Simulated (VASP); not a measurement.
A run of VASP 6.6.1 is set up as follows.

INCAR

```
SYSTEM = BAs
PREC = Accurate
ENCUT = 500
EDIFF = 1E-6
ISMEAR = 0
SIGMA = 0.02
LREAL = .False.
LASPH = .True.
NELM = 120
ALGO = Normal
ISIF = 2
LWAVE = .False.
LCHARG = .True.
GGA = PE
LELF = .True.
LVHAR = .True.
NBANDS = 11
GGA_COMPAT = .False.
```

Contents of KPOINTS:

```
regular mesh
0
Gamma
  10 10 10
  0 0 0
```

The input POSCAR:

```
BAs
1.0
    0.0000000000      2.3802598947      2.3802598947
    2.3802598947      0.0000000000      2.3802598947
    2.3802598947      2.3802598947      0.0000000000
B As
1 1
Direct
    0.0000000000      0.0000000000      0.0000000000
    0.2500000000      0.2500000000      0.2500000000
```

Potentials or basis: VASP PAW PBE potentials, release 64 (B, As).

The run is started by

```console
$ cat potpaw_PBE.64/B/POTCAR potpaw_PBE.64/As/POTCAR > POTCAR
$ mpirun -np 1 vasp_std > vasp.out
```

(1) What does it give for the band gap on the k mesh?

(2) What does it give for the pressure?

## Answers

(1) 1.16 eV (least direct gap 3.29 eV).

(2) 5.0 GPa.

Caveat: the cell stands under pressure.

Time and hardware: the PBE single point behind this (2 atoms in its input) took 16 s of wall time on one MPI rank of Intel Xeon 8481C. The host was shared with other jobs.
